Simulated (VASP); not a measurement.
# Rb (P6_3/mmc) in VASP: notebook

Rb is run at these levels: PBE; tasks: single point, relaxation of cell and atoms.

All numbers are computed with VASP 6.6.1; they aren't measurements. Logs are shortened: lines on timing, memory, paths and dates and some standing lists are left out, and cuts for length are marked.

### 1 The cell of the first run

It takes space group P6_3/mmc (No. 194, hexagonal). The conventional cell has a = 5.092 Å, b = 5.092 Å, c = 8.303 Å, α = 90.00°, β = 90.00°, γ = 120.00°.

This isn't the form of Rb at room conditions, which is bcc.

### 2 Single point, PBE

Contents of INCAR:

```
ALGO = Normal ; EDIFF = 1E-6
ENCUT = 500 ; GGA = PE
GGA_COMPAT = F ; ISIF = 2
ISMEAR = 0 ; LASPH = T
LCHARG = F ; LREAL = F
LWAVE = F ; NBANDS = 36
NELM = 120 ; PREC = Accurate
SIGMA = 0.1
```

Contents of KPOINTS:

```
k-points
0
Gamma
  4 6 6
```

Contents of POSCAR:

```
Rb
1.0
    0.0000000000      0.0000000000      8.3032104807
    7.6378151693      4.4096946440      0.0000000000
   -7.6378151692      4.4096946440      0.0000000000
Rb
6
Direct
    0.2500000000      0.3333333333      0.3333333333
    0.2500000000      0.6666666667      1.0000000000
    0.2500000000      0.0000000000      0.6666666667
    0.7500000000      0.3333333333      1.0000000000
    0.7500000000      0.6666666667      0.6666666667
    0.7500000000      0.0000000000      0.3333333333
```

Potentials or basis: VASP PAW PBE potentials, release 64 (Rb_sv).

Command:

```sh
$ cat potpaw_PBE.64/Rb_sv/POTCAR > POTCAR
$ mpirun -np 1 vasp_std > vasp.out
```

OUTCAR:

```text
EDIFF = 1E-6
   ENCUT = 500
   GGA = PE
   ISIF = 2
   ISMEAR = 0
   LASPH = T
   LREAL = F
   NELM = 120
   PREC = Accurate

 ion  position               nearest neighbor table
   1  0.250  0.333  0.333-   4 5.09   4 5.09   6 5.09   6 5.09   5 5.09   5 5.09   3 5.09   2 5.09
                             2 5.09   2 5.09   3 5.09   3 5.09
   2  0.250  0.667  0.000-   5 5.09   5 5.09   6 5.09   6 5.09   4 5.09   4 5.09   3 5.09   1 5.09
                             1 5.09   3 5.09   1 5.09   3 5.09
   3  0.250  0.000  0.667-   4 5.09   4 5.09   5 5.09   5 5.09   6 5.09   6 5.09   1 5.09   2 5.09
                             2 5.09   1 5.09   1 5.09   2 5.09
   4  0.750  0.333  0.000-   1 5.09   1 5.09   3 5.09   3 5.09   2 5.09   2 5.09   6 5.09   5 5.09
                             5 5.09   6 5.09   5 5.09   6 5.09
   5  0.750  0.667  0.667-   2 5.09   2 5.09   3 5.09   3 5.09   1 5.09   1 5.09   6 5.09   4 5.09
                             4 5.09   4 5.09   6 5.09   6 5.09
   6  0.750  0.000  0.333-   2 5.09   2 5.09   1 5.09   1 5.09   3 5.09   3 5.09   5 5.09   4 5.09
                             4 5.09   5 5.09   4 5.09   5 5.09

  LATTYP: Found a hexagonal cell.
 ALAT       =     8.8193892880
 C/A-ratio  =     0.9414722731

  Lattice vectors:

 A1 = (   7.6378151693,   4.4096946440,   0.0000000000)
 A2 = (  -7.6378151692,   4.4096946440,   0.0000000000)
 A3 = (   0.0000000000,   0.0000000000,   8.3032104807)

Analysis of symmetry for initial positions (statically):
=====================================================================
 Subroutine PRICEL returns following result:

  LATTYP: Found a hexagonal cell.
 ALAT       =     5.0918767790
 C/A-ratio  =     1.6306778112

  Lattice vectors:

 A1 = (  -2.5459383888,  -4.4096946440,   0.0000000000)
 A2 = (   5.0918767790,   0.0000000000,   0.0000000000)
 A3 = (   0.0000000000,   0.0000000000,   8.3032104807)

   3 primitive cells build up your supercell.

 Routine SETGRP: Setting up the symmetry group for a
 hexagonal supercell.

 Subroutine GETGRP returns: Found 24 space group operations
 (whereof 12 operations were pure point group operations)
 out of a pool of 24 trial point group operations.

The static configuration has the point symmetry D_3d.
 The point group associated with its full space group is D_6h.

Analysis of symmetry for dynamics (positions and initial velocities):
=====================================================================
 Subroutine PRICEL returns following result:

  LATTYP: Found a hexagonal cell.
 ALAT       =     5.0918767790
 C/A-ratio  =     1.6306778112

  Lattice vectors:

 A1 = (  -2.5459383888,  -4.4096946440,   0.0000000000)
 A2 = (   5.0918767790,   0.0000000000,   0.0000000000)
 A3 = (   0.0000000000,   0.0000000000,   8.3032104807)

   3 primitive cells build up your supercell.

 Routine SETGRP: Setting up the symmetry group for a
 hexagonal supercell.

 Subroutine GETGRP returns: Found 24 space group operations
 (whereof 12 operations were pure point group operations)
 out of a pool of 24 trial point group operations.

The dynamic configuration has the point symmetry D_3d.
 The point group associated with its full space group is D_6h.

 Subroutine INISYM returns: Found 24 space group operations
 (whereof 12 operations are pure point group operations),
 and found     3 'primitive' translations

----------------------------------------------------------------------------------------

                                     Primitive cell

  volume of cell :     186.4371

  direct lattice vectors                    reciprocal lattice vectors
    -2.545938389 -4.409694644  0.000000000     0.000000000 -0.226773072  0.000000000
     5.091876779  0.000000000  0.000000000     0.196391241 -0.113386536  0.000000000
     0.000000000  0.000000000  8.303210481     0.000000000  0.000000000  0.120435343

  length of vectors
     5.091876779  5.091876779  8.303210481     0.226773072  0.226773072  0.120435343

  position of ions in fractional coordinates (direct lattice)
     0.333333333  0.666666667  0.250000000
     0.666666667  0.333333333  0.750000000

  ion indices of the primitive-cell ions
   primitive index   ion index
                 1           1
                 2           4

----------------------------------------------------------------------------------------

 KPOINTS: k-points

Automatic generation of k-mesh.
 Grid dimensions read from file:
 generate k-points for:    4    6    6

 Generating k-lattice:

  Cartesian coordinates                     Fractional coordinates (reciprocal lattice)
     0.000000000  0.000000000  0.030108836     0.250000000  0.000000000  0.000000000
     0.010910625  0.018897756  0.000000000     0.000000000  0.166666667 -0.000000000
    -0.010910625  0.018897756  0.000000000     0.000000000  0.000000000  0.166666667

  Length of vectors
     0.030108836  0.021821249  0.021821249

  Shift w.r.t. Gamma in fractional coordinates (k-lattice)
     0.000000000  0.000000000  0.000000000

 Subroutine IBZKPT returns following result:
 ===========================================

 Found     21 irreducible k-points:

 Following reciprocal coordinates:
            Coordinates               Weight
  0.000000  0.000000  0.000000      1.000000
  0.250000  0.000000  0.000000      2.000000
  0.500000  0.000000  0.000000      1.000000
  0.000000  0.166667  0.000000      6.000000
  0.250000  0.166667  0.000000     12.000000
  0.500000  0.166667  0.000000      6.000000
[... 13 lines left out ...]
  0.250000  0.333333  0.333333      4.000000
  0.500000  0.333333  0.333333      2.000000
   k-points           NKPTS =     21   k-points in BZ     NKDIM =     21   number of bands    NBANDS=     36
   number of dos      NEDOS =    301   number of ions     NIONS =      6
   total plane-waves  NPLWV = 262144
   dimension x,y,z NGX =    64 NGY =   64 NGZ =   64
   dimension x,y,z NGXF=   128 NGYF=  128 NGZF=  128
   ions per type =               6
   NGX,Y,Z   is equivalent  to a cutoff of  12.81, 12.06, 12.06 a.u.
   NGXF,Y,Z  is equivalent  to a cutoff of  25.63, 24.13, 24.13 a.u.
 SYSTEM =  unknown system
   PREC   = accura    normal or accurate (medium, high low for compatibility)
   ISTART =      0    job   : 0-new  1-cont  2-samecut
   ICHARG =      2    charge: 1-file 2-atom 10-const
   ISPIN  =      1    spin polarized calculation?
   LNONCOLLINEAR =      F non collinear calculations
   LSORBIT =      F    spin-orbit coupling
   LASPH  =      T    aspherical Exc in radial PAW
   ENCUT  =  500.0 eV  36.75 Ry    6.06 a.u.  15.14 16.08 16.08*2*pi/ulx,y,z
   NELM   =    120;   NELMIN=  2; NELMDL= -5     # of ELM steps
   EDIFF  = 0.1E-05   stopping-criterion for ELM
   LREAL  =      F    real-space projection
   EDIFFG = 0.1E-04   stopping-criterion for IOM
   NSW    =      0    number of steps for IOM
   IBRION =     -1    ionic relax: 0-MD 1-quasi-New 2-CG
   NFREE  =      0    steps in history (QN), initial steepest desc. (CG)
   ISIF   =      2    stress and relaxation
   ISYM   =      2    0-nonsym 1-usesym 2-fastsym
   POTIM  = 0.5000    time-step for ionic-motion
   TEBEG  =    0.0;   TEEND  =   0.0 temperature during run
   PSTRESS=    0.0 pullay stress
   NELECT =      54.0000    total number of electrons
   NUPDOWN=      -1.0000    fix difference up-down
   EMIN   =  10.00;   EMAX   =-10.00  energy-range for DOS
   EFERMI =   0.00;   METHOD = LEGACY
   ISMEAR =     0;   SIGMA  =   0.10  broadening in eV -4-tet -1-fermi 0-gaus
   EFERMI_NEDOS =   21; number of points for ismear=-14 and -15
   IALGO  =     38    algorithm
   IMIX   =      4    mixing-type and parameters
     AMIX     =   0.40;   BMIX     =  1.00
     AMIX_MAG =   1.60;   BMIX_MAG =  1.00
  volume/ion in A,a.u.               =      93.22       629.07
  Fermi-wavevector in a.u.,A,eV,Ry     =   0.751026  1.419233  7.674226  0.564040
  Thomas-Fermi vector in A             =   1.847912
   LORBIT       =      0    0 simple, 1 ext, 2 COOP (PROOUT), +10 PAW based schemes
   GGA     = PE    functional components
   LHFCALC =     F    Hartree Fock is set to
   AEXX    =    0.0000 exact exchange contribution
   IVDW    =     0    specifies the selected vdW correction
   LEPSILON=     F    determine dielectric tensor
   LRPA    =     F    only Hartree local field effects (RPA)
 non-spin polarized calculation
 Gauss-broadening in eV      SIGMA  =   0.10
  energy-cutoff  :      500.00
  volume of cell :      559.31
 maximum number of plane-waves:     14242
 NGX is ok and might be reduce to    64

 number of electron      54.0000000 magnetization

 Free energy of the ion-electron system (eV)
  ---------------------------------------------------
  ext. energy  EPLUGINS =         0.00000000
  ---------------------------------------------------
  free energy    TOTEN  =        -5.64688407 eV

  energy without entropy =       -5.62390924  energy(sigma->0) =       -5.63539666

 E-fermi :  -0.0388     XC(G=0):  -5.4078

 val. band max:       -0.0611882133   @ k =   0.2500   0.3333   0.1667
 cond. band min:      -0.0051554490   @ k =   0.0000   0.5000   0.0000
 fundamental gap:      0.0560327643
 Fermi energy:        -0.0387604272

 k-point     1 :       0.0000    0.0000    0.0000
  band No.  band energies     occupation
      1     -28.9511      2.00000
      2     -28.9477      2.00000
      3     -28.9469      2.00000
      4     -28.9469      2.00000
      5     -28.9469      2.00000
      6     -28.9469      2.00000
[... 28 lines left out ...]
     35       1.5779      0.00000
     36       2.2098      0.00000

 k-point     2 :       0.2500    0.0000    0.0000
  band No.  band energies     occupation
      1     -28.9506      2.00000
      2     -28.9482      2.00000
      3     -28.9469      2.00000
      4     -28.9469      2.00000
      5     -28.9469      2.00000
      6     -28.9469      2.00000
[... 28 lines left out ...]
     35       1.3482      0.00000
     36       1.7806      0.00000
[... 700 lines left out ...]
     35       1.7103      0.00000
     36       1.7103      0.00000

 k-point    21 :       0.5000    0.3333    0.3333
  band No.  band energies     occupation
      1     -28.9478      2.00000
      2     -28.9478      2.00000
      3     -28.9478      2.00000
      4     -28.9478      2.00000
      5     -28.9478      2.00000
      6     -28.9478      2.00000
[... 28 lines left out ...]
     35       1.6740      0.00000
     36       1.6740      0.00000

------------------------ aborting loop because EDIFF is reached ----------------------------------------

  FORCE on cell =-STRESS in cart. coord.  units (eV):
  Direction    XX          YY          ZZ          XY          YZ          ZX
  --------------------------------------------------------------------------------------
  -------------------------------------------------------------------------------------
  Total       -0.2137954     -0.2137954     -0.1385453     -0.0000000      0.0000000     -0.0000000
  in kB       -0.6124283     -0.6124283     -0.3968703     -0.0000000      0.0000000     -0.0000000
  external PRESSURE =      -0.5405756 kB  Pullay stress =       0.0000000 kB

 VOLUME and BASIS-vectors are now :
 -----------------------------------------------------------------------------
  energy-cutoff  :      500.00
  volume of cell :      559.31
      direct lattice vectors                 reciprocal lattice vectors
     0.000000000  0.000000000  8.303210481     0.000000000  0.000000000  0.120435343
     7.637815169  4.409694644  0.000000000     0.065463747  0.113386536  0.000000000
    -7.637815169  4.409694644  0.000000000    -0.065463747  0.113386536  0.000000000

 POSITION                                       TOTAL-FORCE (eV/Angst)
 -----------------------------------------------------------------------------------
      0.00000      2.93980      2.07580        -0.000000      0.000000      0.000000
      5.09188      2.93980      2.07580         0.000000      0.000000     -0.000000
     -5.09188      2.93980      2.07580         0.000000      0.000000      0.000000
      2.54594      1.46990      6.22741         0.000000     -0.000000      0.000000
      0.00000      5.87959      6.22741         0.000000     -0.000000     -0.000000
     -2.54594      1.46990      6.22741         0.000000      0.000000     -0.000000
 -----------------------------------------------------------------------------------
    total drift:                                0.000000     -0.000000     -0.000000

  FREE ENERGIE OF THE ION-ELECTRON SYSTEM (eV)
  ---------------------------------------------------
  free  energy   TOTEN  =        -5.6468840705 eV

  energy  without entropy=       -5.6239092418  energy(sigma->0) =       -5.63539666
```

It took 8.1 min on 1 thread of Oxide Virtual Turin-like, shared host; peak memory 0.64 GiB.

What came out:

```
Free energy            : -5.6469 eV
Pressure               : -0.1 GPa
Band gap on the k mesh : zero (bands 27 and 28 overlap by 1.62 eV)
```

### 3 Relaxation of cell and atoms, PBE

Contents of INCAR:

```
PREC = Accurate ; ENCUT = 500
EDIFF = 1E-7 ; ISMEAR = 0
SIGMA = 0.1 ; LREAL = False
LASPH = True ; NELM = 120
ALGO = Normal ; ISIF = 3
LWAVE = False ; LCHARG = False
GGA = PE ; IBRION = 2
NSW = 80 ; EDIFFG = -0.015
GGA_COMPAT = False ; NELMIN = 4
```

Contents of KPOINTS:

```
Automatic mesh
0
Gamma
  4 6 6
```

POSCAR is that of step 2.

Potentials or basis: VASP PAW PBE potentials, release 64 (Rb_sv).

Command:

```sh
$ cat potpaw_PBE.64/Rb_sv/POTCAR > POTCAR
$ mpirun -np 1 vasp_std > vasp.out
```

It took 22 min on 1 thread of Oxide Virtual Turin-like, shared host; peak memory 0.7 GiB.

Results (log left out):

```yaml
Free_energy: -5.6489 eV
Relaxed_volume: 91.50 Å³/atom
Relaxed_cell: a = 8.265 Å, b = 8.758 Å, c = 8.758 Å, α = 120.00°, β = 90.00°, γ = 90.00°
Space_group_after_relaxing_to_0.1_Å: P6_3/mmc (No. 194)
Energy_gained_by_relaxing: 0.3 meV/atom
Ionic_steps: 3
Pressure_after_relaxing: 0.0 GPa
Band_gap_on_the_k_mesh: zero (bands 27 and 28 overlap by 1.63 eV)
```

Step by step:
```csv
step,energy change (eV),largest force (eV/Å),pressure (GPa),volume (Å³)
1,0.0000,0.0000,-0.06,559.31
2,-0.0008,0.0000,-0.04,556.72
3,-0.0020,0.0000,0.00,549.00
```

Final structure:
```
Rb
1.0
     0.00000    0.00000    8.26536
     7.58440    4.37886    0.00000
    -7.58440    4.37886    0.00000
Rb
6
Cartesian
  0.0000 2.9192 2.0663
  5.0563 2.9192 2.0663
  -5.0563 2.9192 2.0663
  2.5281 1.4596 6.1990
  0.0000 5.8385 6.1990
  -2.5281 1.4596 6.1990
```

Levels at points of the mesh, in eV from the Fermi level:
```tsv
k point	band 24	band 25	band 26	band 27	band 28	band 29	band 30	band 31
(0.00, 0.00, 0.00)	-12.95	-1.97	0.13	0.65	0.74	0.74	0.74	0.74
(0.50, 0.00, 0.00)	-12.95	-1.30	-1.30	1.06	1.06	1.06	1.06	1.24
(0.00, 0.50, 0.00)	-12.96	-1.18	-1.18	0.04	0.30	0.92	0.92	0.94
(0.50, 0.50, 0.00)	-12.96	-0.57	-0.57	-0.57	-0.57	0.41	0.41	0.90
```

The gap in the log of VASP goes by the Fermi energy; the results here count the filled bands.